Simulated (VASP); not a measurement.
Wanted: the native input for a VASP 6.6.1 run.

- Task: single point
- Functional: PBE
- Dispersion: D3(BJ)
- Potentials or basis: VASP PAW PBE potentials, release 64 (N)
- Cutoff: 520 eV
- k mesh: 3 × 3 × 1
- Occupations: gaussian, width 0.1 eV
- Spin: no spin polarisation
- Dipole correction: yes
- Further INCAR settings: ALGO = Normal; EDIFF = 1e-06; NBANDS = 12; NELMDL = -8

The structure of N2 lies in POSCAR:

```
N
1.0
    6.4475937667      0.0000000000      0.0000000000
    0.0000000000      6.4475937667      0.0000000000
    0.0000000000      0.0000000000     22.5591372748
N
2
Direct
    0.7493631477      0.2505843652      0.7047498422
    0.7496717551      0.2502827965      0.6551165495
```

These files were run (other wordings do the same):

INCAR

```
PREC = Accurate ; ENCUT = 520
EDIFF = 1E-6 ; ISMEAR = 0
SIGMA = 0.1 ; LREAL = False
LASPH = True ; NELM = 120
ALGO = Normal ; ISIF = 2
LWAVE = False ; LCHARG = True
LDIPOL = True ; IDIPOL = 3
DIPOL = 0.5 0.5 0.680 ; GGA = PE
IVDW = 12 ; LELF = True
LVHAR = True ; LVACPOTAV = True
NBANDS = 12 ; GGA_COMPAT = False
NELMDL = -8
```

KPOINTS

```
Automatic mesh
0
Gamma
  3 3 1
```

Potentials or basis: VASP PAW PBE potentials, release 64 (N).

Run with:

```bash
$ cat potpaw_PBE.64/N/POTCAR > POTCAR
$ mpirun -np 1 vasp_std > vasp.out
```

It gave:

```json
{
 "Largest force": "0.956 eV/Å",
 "Gap between the frontier levels": "7.98 eV",
 "Dispersion energy per atom": "-0.007 eV"
}
```

Caveat: the standard files for N, O and F lose accuracy on very short bonds.

Run time: 45 s on 1 thread of Intel(R) Xeon(R) 6975P-C (Granite Rapids) (shared host), peak memory 0.7 GiB.
